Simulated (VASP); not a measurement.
# ZrC (Fm-3m) in VASP: further runs, part 2 of 2

VASP 6.6.1. Earlier steps stand in the parts before.

## 4. Single point, r2SCAN

The input, POSCAR:

```
ZrC
1.0
    0.0000000000      2.3557757582      2.3557757582
    2.3557757582      0.0000000000      2.3557757582
    2.3557757582      2.3557757582      0.0000000000
Zr C
1 1
Direct
    0.0000000000      0.0000000000      0.0000000000
    0.5000000000      0.5000000000      0.5000000000
```

The input, INCAR.step1:

```
SYSTEM = ZrC
PREC = Accurate
ENCUT = 520
ISMEAR = 0
SIGMA = 0.1
LREAL = .FALSE.
LASPH = .TRUE.
NELM = 100
NBANDS = 15
GGA = PE
ALGO = Normal
EDIFF = 1E-4
LWAVE = .TRUE.
LCHARG = .FALSE.
```

The input, INCAR.step2:

```
SYSTEM = ZrC
PREC = Accurate
ENCUT = 520
EDIFF = 1E-6
ISMEAR = 0
SIGMA = 0.1
LREAL = .FALSE.
LASPH = .TRUE.
NELM = 100
ALGO = Normal
ISIF = 2
LWAVE = .FALSE.
LCHARG = .TRUE.
METAGGA = R2SCAN
LMIXTAU = .TRUE.
LELF = .TRUE.
LVHAR = .TRUE.
NBANDS = 15
ISTART = 1
```

The input, KPOINTS:

```
regular mesh
0
G
  16 16 16
  0 0 0
```

Potentials or basis: VASP PAW PBE potentials, release 64 (Zr_sv, C).

Run with:

```sh
cat potpaw_PBE.64/Zr_sv/POTCAR potpaw_PBE.64/C/POTCAR > POTCAR
cp INCAR.step1 INCAR
mpirun -np 1 vasp_std > vasp.out
cp INCAR.step2 INCAR
mpirun -np 1 vasp_std > vasp.out
```

OUTCAR:

```text
SYSTEM = ZrC
   PREC = Accurate
   ENCUT = 520
   EDIFF = 1E-6
   ISMEAR = 0
   LREAL = .FALSE.
   LASPH = .TRUE.
   NELM = 100
   ISIF = 2
   METAGGA = R2SCAN
   ISTART = 1

 ion  position               nearest neighbor table
   1  0.000  0.000  0.000-   2 2.36   2 2.36   2 2.36   2 2.36   2 2.36   2 2.36
   2  0.500  0.500  0.500-   1 2.36   1 2.36   1 2.36   1 2.36   1 2.36   1 2.36

  LATTYP: Found a face centered cubic cell.
 ALAT       =     4.7115515164

  Lattice vectors:

 A1 = (   0.0000000000,   2.3557757582,   2.3557757582)
 A2 = (   2.3557757582,   0.0000000000,   2.3557757582)
 A3 = (   2.3557757582,   2.3557757582,   0.0000000000)

Analysis of symmetry for initial positions (statically):
=====================================================================
 Subroutine PRICEL returns:
 Original cell was already a primitive cell.

 Routine SETGRP: Setting up the symmetry group for a
 face centered cubic supercell.

 Subroutine GETGRP returns: Found 48 space group operations
 (whereof 48 operations were pure point group operations)
 out of a pool of 48 trial point group operations.

The static configuration has the point symmetry O_h .

Analysis of symmetry for dynamics (positions and initial velocities):
=====================================================================
 Subroutine PRICEL returns:
 Original cell was already a primitive cell.

 Routine SETGRP: Setting up the symmetry group for a
 face centered cubic supercell.

 Subroutine GETGRP returns: Found 48 space group operations
 (whereof 48 operations were pure point group operations)
 out of a pool of 48 trial point group operations.

The dynamic configuration has the point symmetry O_h .

 Subroutine INISYM returns: Found 48 space group operations
 (whereof 48 operations are pure point group operations),
 and found     1 'primitive' translations

----------------------------------------------------------------------------------------

[... 116 lines left out ...]
   LORBIT       =      0    0 simple, 1 ext, 2 COOP (PROOUT), +10 PAW based schemes
   METAGGA = R2SCAN    functional components
   LHFCALC =     F    Hartree Fock is set to
   AEXX    =    0.0000 exact exchange contribution
   IVDW    =     0    specifies the selected vdW correction
   LEPSILON=     F    determine dielectric tensor
   LRPA    =     F    only Hartree local field effects (RPA)
 non-spin polarized calculation
 Gauss-broadening in eV      SIGMA  =   0.10
  energy-cutoff  :      520.00
  volume of cell :       26.15
 maximum number of plane-waves:       725
 NGX is ok and might be reduce to    28
   NGX = 13   NGY = 13   NGZ = 13

 number of electron      16.0000000 magnetization

 Free energy of the ion-electron system (eV)
  ---------------------------------------------------
  ext. energy  EPLUGINS =         0.00000000
  ---------------------------------------------------
  free energy    TOTEN  =       -34.72488111 eV

  energy without entropy =      -34.72313123  energy(sigma->0) =      -34.72400617

 E-fermi :   9.5713     XC(G=0): -12.9040

 val. band max:        9.5644520432   @ k =   0.5000   0.5000   0.0000
 cond. band min:       9.5825896042   @ k =  -0.0625   0.0625   0.0000
 fundamental gap:      0.0181375609
 Fermi energy:         9.5713300148

 k-point     1 :       0.0000    0.0000    0.0000
  band No.  band energies     occupation
      1     -40.2861      2.00000
      2     -17.2926      2.00000
      3     -17.2926      2.00000
      4     -17.2926      2.00000
      5      -2.4459      2.00000
      6      10.4886      0.00000
      7      10.4886      0.00000
      8      10.4886      0.00000
      9      10.8783      0.00000
     10      10.8783      0.00000
     11      10.8783      0.00000
     12      12.5105      0.00000
     13      12.5105      0.00000
     14      17.4308      0.00000
[... 401 lines left out ...]
      2     -17.3770      2.00000
      3     -17.3146      2.00000
      4     -17.2938      2.00000
      5      -2.2091      2.00000
      6       9.1542      2.00000
      7       9.3382      1.99902
      8       9.5826      0.87348
      9      11.0251      0.00000
     10      11.6260      0.00000
     11      11.6634      0.00000
     12      13.1599      0.00000
     13      14.0431      0.00000
     14      17.9634      0.00000
     15      21.3224      0.00000

 [... further k-points ...]
[... 5 lines left out ...]
  --------------------------------------------------------------------------------------
  -------------------------------------------------------------------------------------
  Total        0.0338870      0.0338870      0.0338870      0.0000000     -0.0000000      0.0000000
  in kB        2.0764056      2.0764056      2.0764056      0.0000000     -0.0000000      0.0000000
  external PRESSURE =       2.0764056 kB  Pullay stress =       0.0000000 kB

 VOLUME and BASIS-vectors are now :
 -----------------------------------------------------------------------------
  energy-cutoff  :      520.00
  volume of cell :       26.15
      direct lattice vectors                 reciprocal lattice vectors
     0.000000000  2.355775758  2.355775758    -0.212244310  0.212244310  0.212244310
     2.355775758  0.000000000  2.355775758     0.212244310 -0.212244310  0.212244310
     2.355775758  2.355775758  0.000000000     0.212244310  0.212244310 -0.212244310

 POSITION                                       TOTAL-FORCE (eV/Angst)
 -----------------------------------------------------------------------------------
      0.00000      0.00000      0.00000        -0.000000     -0.000000     -0.000000
      2.35578      2.35578      2.35578         0.000000      0.000000      0.000000
 -----------------------------------------------------------------------------------
    total drift:                                0.000000      0.000000      0.000000

  FREE ENERGIE OF THE ION-ELECTRON SYSTEM (eV)
  ---------------------------------------------------
  free  energy   TOTEN  =       -34.7248811137 eV

  energy  without entropy=      -34.7231312303  energy(sigma->0) =      -34.72400617
```

OSZICAR.step1:

```text
N       E                     dE             d eps       ncg     rms          rms(c)
DAV:   1     0.102088780563E+03    0.10209E+03   -0.86534E+03  4357   0.107E+03
DAV:   2    -0.183936901517E+02   -0.12048E+03   -0.11224E+03  5596   0.285E+02
DAV:   3    -0.228608558212E+02   -0.44672E+01   -0.44319E+01  6313   0.482E+01
DAV:   4    -0.229402949757E+02   -0.79439E-01   -0.79396E-01  5487   0.610E+00
DAV:   5    -0.229421621666E+02   -0.18672E-02   -0.18671E-02  6032   0.637E-01    0.201E+01
DAV:   6    -0.195810096716E+02    0.33612E+01   -0.64102E+00  5092   0.227E+01    0.694E+00
DAV:   7    -0.194778477946E+02    0.10316E+00   -0.65023E-01  5050   0.594E+00    0.608E+00
DAV:   8    -0.195037393486E+02   -0.25892E-01   -0.35487E-01  5225   0.462E+00    0.522E+00
DAV:   9    -0.194635968862E+02    0.40142E-01   -0.66779E-02  4805   0.187E+00    0.100E+00
DAV:  10    -0.194622342669E+02    0.13626E-02   -0.68670E-03  5680   0.675E-01    0.960E-02
DAV:  11    -0.194622315182E+02    0.27488E-05   -0.18876E-04  4833   0.132E-01
   1 F= -.19462232E+02 E0= -.19461258E+02  d E =-.194667E-02
```

Wall time 3.1 min (1 thread of AMD EPYC 9R45 (Zen 5), shared host); peak memory 0.18 GiB.

Results:

- Free energy: -34.7249 eV
- Pressure: 0.2 GPa
- Band gap on the k mesh: zero (bands 8 and 9 overlap by 1.32 eV)

Caveat: the PAW data sets were made with another functional, which shifts forces and pressure a little.
